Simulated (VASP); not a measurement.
# MgO (Fm-3m) in VASP: a series of runs, part 2 of 2

VASP 6.6.1.

### Step 3. Single point, r2SCAN (9.85 Å³/atom)

This run uses another cell than the first one, of 9.85 Å³/atom.

Input file POSCAR:

```
MgO
1.0
    0.0000000000      2.1433974749      2.1433974749
    2.1433974749      0.0000000000      2.1433974749
    2.1433974749      2.1433974749      0.0000000000
Mg O
1 1
Direct
    0.0000000000      0.0000000000      0.0000000000
    0.5000000000      0.5000000000      0.5000000000
```

Input file INCAR.step1:

```
PREC     = Accurate       # precision mode
ENCUT    = 660            # plane-wave cutoff, eV
ISMEAR   = 0              # smearing method
SIGMA    = 0.01           # smearing width, eV
LREAL    = F              # projectors in reciprocal space
LASPH    = T              # aspherical terms in the spheres
NELM     = 120            # most SCF steps
NBANDS   = 11             # bands
GGA      = PE             # functional
ALGO     = Normal         # electronic algorithm
EDIFF    = 1E-5           # SCF threshold, eV
LWAVE    = T              # write WAVECAR
LCHARG   = F              # write CHGCAR
GGA_COMPAT= F
```

Input file INCAR.step2:

```
PREC     = Accurate       # precision mode
ENCUT    = 660            # plane-wave cutoff, eV
EDIFF    = 1E-6           # SCF threshold, eV
ISMEAR   = 0              # smearing method
SIGMA    = 0.01           # smearing width, eV
LREAL    = F              # projectors in reciprocal space
LASPH    = T              # aspherical terms in the spheres
NELM     = 120            # most SCF steps
ALGO     = Normal         # electronic algorithm
ISIF     = 2              # what is computed and relaxed
LWAVE    = F              # write WAVECAR
LCHARG   = F              # write CHGCAR
METAGGA  = R2SCAN         # meta-GGA
LMIXTAU  = T            
NBANDS   = 11             # bands
ISTART   = 1            
GGA_COMPAT= F
```

Input file KPOINTS:

```
regular mesh
0
Gamma
  8 8 8
```

Potentials or basis: VASP PAW PBE potentials, release 64 (Mg, O).

Run with:

```
cat potpaw_PBE.64/Mg/POTCAR potpaw_PBE.64/O/POTCAR > POTCAR
cp INCAR.step1 INCAR
mpirun -np 1 vasp_std > vasp.out
cp INCAR.step2 INCAR
mpirun -np 1 vasp_std > vasp.out
```

OUTCAR:

```text
PREC = Accurate
   ENCUT = 660
   EDIFF = 1E-6
   ISMEAR = 0
   LREAL = F
   LASPH = T
   NELM = 120
   ISIF = 2
   METAGGA = R2SCAN
   ISTART = 1

 ion  position               nearest neighbor table
   1  0.000  0.000  0.000-   2 2.14   2 2.14   2 2.14   2 2.14   2 2.14   2 2.14
   2  0.500  0.500  0.500-   1 2.14   1 2.14   1 2.14   1 2.14   1 2.14   1 2.14

  LATTYP: Found a face centered cubic cell.
 ALAT       =     4.2867949498

  Lattice vectors:

 A1 = (   0.0000000000,   2.1433974749,   2.1433974749)
 A2 = (   2.1433974749,   0.0000000000,   2.1433974749)
 A3 = (   2.1433974749,   2.1433974749,   0.0000000000)

Analysis of symmetry for initial positions (statically):
=====================================================================
 Subroutine PRICEL returns:
 Original cell was already a primitive cell.

 Routine SETGRP: Setting up the symmetry group for a
 face centered cubic supercell.

 Subroutine GETGRP returns: Found 48 space group operations
 (whereof 48 operations were pure point group operations)
 out of a pool of 48 trial point group operations.

The static configuration has the point symmetry O_h .

Analysis of symmetry for dynamics (positions and initial velocities):
=====================================================================
 Subroutine PRICEL returns:
 Original cell was already a primitive cell.

 Routine SETGRP: Setting up the symmetry group for a
 face centered cubic supercell.

 Subroutine GETGRP returns: Found 48 space group operations
 (whereof 48 operations were pure point group operations)
 out of a pool of 48 trial point group operations.

The dynamic configuration has the point symmetry O_h .

 Subroutine INISYM returns: Found 48 space group operations
 (whereof 48 operations are pure point group operations),
 and found     1 'primitive' translations

----------------------------------------------------------------------------------------

[... 118 lines left out ...]
   LHFCALC =     F    Hartree Fock is set to
   AEXX    =    0.0000 exact exchange contribution
   IVDW    =     0    specifies the selected vdW correction
   LEPSILON=     F    determine dielectric tensor
   LRPA    =     F    only Hartree local field effects (RPA)
 non-spin polarized calculation
 Gauss-broadening in eV      SIGMA  =   0.01
  energy-cutoff  :      660.00
  volume of cell :       19.69
 maximum number of plane-waves:       775
 NGX is ok and might be reduce to    28

 number of electron       8.0000001 magnetization

 Free energy of the ion-electron system (eV)
  ---------------------------------------------------
  ext. energy  EPLUGINS =         0.00000000
  ---------------------------------------------------
  free energy    TOTEN  =       -16.12896007 eV

  energy without entropy =      -16.12896007  energy(sigma->0) =      -16.12896007

 E-fermi :   2.4566     XC(G=0): -11.3240

 val. band max:        2.3976288591   @ k =   0.0000   0.0000   0.0000
 cond. band min:       7.4884260876   @ k =   0.0000   0.0000   0.0000
 fundamental gap:      5.0907972286
 Fermi energy:         2.4565895409

 k-point     1 :       0.0000    0.0000    0.0000
  band No.  band energies     occupation
      1     -15.5406      2.00000
      2       2.3976      2.00000
      3       2.3976      2.00000
      4       2.3976      2.00000
      5       7.4884      0.00000
      6      18.9231      0.00000
      7      18.9231      0.00000
      8      18.9231      0.00000
      9      22.9200      0.00000
     10      24.6321      0.00000
     11      24.6321      0.00000
[... 309 lines left out ...]
 k-point    24 :      -0.3750    0.2500    0.1250
  band No.  band energies     occupation
      1     -14.2855      2.00000
      2      -1.3940      2.00000
      3       0.5718      2.00000
      4       1.4611      2.00000
      5      12.6366      0.00000
      6      15.2038      0.00000
      7      16.4715      0.00000
      8      19.8431      0.00000
      9      23.5271      0.00000
     10      25.1628      0.00000
     11      29.2419      0.00000

 [... further k-points ...]

------------------------ aborting loop because EDIFF is reached ----------------------------------------

  FORCE on cell =-STRESS in cart. coord.  units (eV):
  Direction    XX          YY          ZZ          XY          YZ          ZX
  --------------------------------------------------------------------------------------
  -------------------------------------------------------------------------------------
  Total       -1.2281451     -1.2281451     -1.2281451     -0.0000000     -0.0000000      0.0000000
  in kB      -99.9130288    -99.9130288    -99.9130288     -0.0000000     -0.0000000      0.0000000
  external PRESSURE =     -99.9130288 kB  Pullay stress =       0.0000000 kB

 VOLUME and BASIS-vectors are now :
 -----------------------------------------------------------------------------
  energy-cutoff  :      660.00
  volume of cell :       19.69
      direct lattice vectors                 reciprocal lattice vectors
     0.000000000  2.143397475  2.143397475    -0.233274512  0.233274512  0.233274512
     2.143397475  0.000000000  2.143397475     0.233274512 -0.233274512  0.233274512
     2.143397475  2.143397475  0.000000000     0.233274512  0.233274512 -0.233274512

 POSITION                                       TOTAL-FORCE (eV/Angst)
 -----------------------------------------------------------------------------------
      0.00000      0.00000      0.00000         0.000000      0.000000      0.000000
      2.14340      2.14340      2.14340        -0.000000     -0.000000     -0.000000
 -----------------------------------------------------------------------------------
    total drift:                                0.000000      0.000000      0.000000

  FREE ENERGIE OF THE ION-ELECTRON SYSTEM (eV)
  ---------------------------------------------------
  free  energy   TOTEN  =       -16.1289600702 eV

  energy  without entropy=      -16.1289600702  energy(sigma->0) =      -16.12896007
```

OUTCAR.step1:

```text
PREC = Accurate
   ENCUT = 660
   ISMEAR = 0
   LREAL = F
   LASPH = T
[... 557 lines left out ...]
 -----------------------------------------------------------------------------------
      0.00000      0.00000      0.00000         0.000000      0.000000     -0.000000
      2.14340      2.14340      2.14340        -0.000000     -0.000000      0.000000
 -----------------------------------------------------------------------------------
    total drift:                                0.000000      0.000000      0.000000

  FREE ENERGIE OF THE ION-ELECTRON SYSTEM (eV)
  ---------------------------------------------------
  free  energy   TOTEN  =       -11.9106268707 eV

  energy  without entropy=      -11.9106268707  energy(sigma->0) =      -11.91062687
```

OSZICAR.step1:

```text
N       E                     dE             d eps       ncg     rms          rms(c)
DAV:   1     0.226433096341E+02    0.22643E+02   -0.52893E+03   662   0.794E+02
DAV:   2    -0.124995033339E+02   -0.35143E+02   -0.34195E+02   727   0.151E+02
DAV:   3    -0.134618188730E+02   -0.96232E+00   -0.96139E+00   785   0.241E+01
DAV:   4    -0.134642814158E+02   -0.24625E-02   -0.24625E-02   710   0.135E+00
DAV:   5    -0.134642895673E+02   -0.81514E-05   -0.81514E-05   734   0.766E-02    0.717E+00
DAV:   6    -0.119341004382E+02    0.15302E+01   -0.91822E+00   665   0.164E+01    0.232E+00
DAV:   7    -0.119173049118E+02    0.16796E-01   -0.67338E-02   695   0.229E+00    0.136E+00
DAV:   8    -0.119111355053E+02    0.61694E-02   -0.32933E-02   674   0.203E+00    0.263E-01
DAV:   9    -0.119106846287E+02    0.45088E-03   -0.61874E-04   716   0.177E-01    0.152E-01
DAV:  10    -0.119106261777E+02    0.58451E-04   -0.59802E-04   701   0.186E-01    0.824E-03
DAV:  11    -0.119106268707E+02   -0.69302E-06   -0.33484E-06   393   0.153E-02
   1 F= -.11910627E+02 E0= -.11910627E+02  d E =-.503568E-17
```

It took 30 s on 1 thread of Intel Xeon Platinum 8488C (Sapphire Rapids), shared host; peak memory 0.17 GiB.

Results:

```
Free energy            : -16.1290 eV
Pressure               : -10.0 GPa
Band gap on the k mesh : 5.09 eV
```

Levels at points of the mesh, in eV from the valence-band top:
| k point | band 1 | band 2 | band 3 | band 4 | band 5 | band 6 | band 7 | band 8 | band 9 |
| --- | --- | --- | --- | --- | --- | --- | --- | --- | --- |
| (0.00, 0.00, 0.00) | -17.94 | 0.00 | 0.00 | 0.00 | 5.09 | 16.53 | 16.53 | 16.53 | 20.52 |
| (0.50, 0.00, 0.00) | -16.82 | -4.38 | -0.62 | -0.62 | 8.46 | 13.18 | 16.87 | 16.87 | 21.56 |
| (0.50, 0.50, 0.00) | -16.59 | -3.89 | -1.30 | -1.30 | 9.96 | 10.48 | 13.71 | 19.55 | 19.55 |

Caveat: the cell stands under tension; the PAW data sets were made with another functional, which shifts forces and pressure a little. r2SCAN opens gaps a little over a GGA but as a rule still falls short of measured ones.

### Step 4. Single point, r2SCAN

This run uses another cell than the first one, of 9.29 Å³/atom.

Input file POSCAR:

```
MgO
1.0
    0.0000000000      2.1021680267      2.1021680267
    2.1021680267      0.0000000000      2.1021680267
    2.1021680267      2.1021680267      0.0000000000
Mg O
1 1
Direct
    0.0000000000      0.0000000000      0.0000000000
    0.5000000000      0.5000000000      0.5000000000
```

Input file INCAR.step1:

```
SYSTEM = MgO
PREC = Accurate
ENCUT = 660
ISMEAR = 0
SIGMA = 0.01
LREAL = .False.
LASPH = .True.
NELM = 120
NBANDS = 11
GGA = PE
ALGO = Normal
EDIFF = 1E-5
LWAVE = .True.
LCHARG = .False.
GGA_COMPAT = .False.
```

Input file INCAR.step2:

```
SYSTEM = MgO
PREC = Accurate
ENCUT = 660
EDIFF = 1E-6
ISMEAR = 0
SIGMA = 0.01
LREAL = .False.
LASPH = .True.
NELM = 120
ALGO = Normal
ISIF = 2
LWAVE = .False.
LCHARG = .False.
METAGGA = R2SCAN
LMIXTAU = .True.
NBANDS = 11
ISTART = 1
GGA_COMPAT = .False.
```

Input file KPOINTS:

```
Automatic mesh
0
Gamma
  10 10 10
  0 0 0
```

Run with:

```
cat potpaw_PBE.64/Mg/POTCAR potpaw_PBE.64/O/POTCAR > POTCAR
cp INCAR.step1 INCAR
mpirun -np 1 vasp_std > vasp.out
cp INCAR.step2 INCAR
mpirun -np 1 vasp_std > vasp.out
```

Run time: 43 s. Hardware: 1 thread of Intel Xeon Platinum 8488C (Sapphire Rapids), shared host; peak memory 0.17 GiB.

The run converged. Its results:

```yaml
Free_energy: -16.1675 eV
Pressure: -1.4 GPa
Band_gap_on_the_k_mesh: 5.66 eV
```

Levels at points of the mesh, in eV from the valence-band top:
| k point | band 1 | band 2 | band 3 | band 4 | band 5 | band 6 | band 7 | band 8 | band 9 |
| --- | --- | --- | --- | --- | --- | --- | --- | --- | --- |
| (0.00, 0.00, 0.00) | -18.23 | 0.00 | 0.00 | 0.00 | 5.66 | 16.87 | 16.87 | 16.87 | 21.04 |
| (0.50, 0.00, 0.00) | -16.97 | -4.63 | -0.68 | -0.68 | 8.84 | 13.87 | 17.49 | 17.49 | 22.47 |
| (0.50, 0.50, 0.00) | -16.71 | -4.12 | -1.38 | -1.38 | 10.05 | 11.13 | 14.35 | 20.46 | 20.46 |

Caveat: the PAW data sets were made with another functional, which shifts forces and pressure a little. r2SCAN opens gaps a little over a GGA but as a rule still falls short of measured ones.

### Step 5. Summary

| cell | k mesh | gap on the mesh (eV) | pressure (GPa) |
| --- | --- | --- | --- |
| a = 3.002 Å, angles 60.0°, 2 atoms | 8 × 8 × 8 | 5.37 | -6.0 |
| a = 3.031 Å, angles 60.0°, 2 atoms | 8 × 8 × 8 | 5.09 | -10.0 |
| a = 2.973 Å, angles 60.0°, 2 atoms | 10 × 10 × 10 | 5.66 | -1.4 |

Alike in all rows: task single point; level r2SCAN; potentials or basis VASP PAW PBE potentials, release 64 (Mg, O); no spin polarisation; cutoff (eV) 660; smearing gaussian 0.01 eV.

Caveats: the PAW data sets were made with another functional, which shifts forces and pressure a little; the cell stands under tension (at least some runs).

Absolute energies hang on the potentials; compare differences alone.
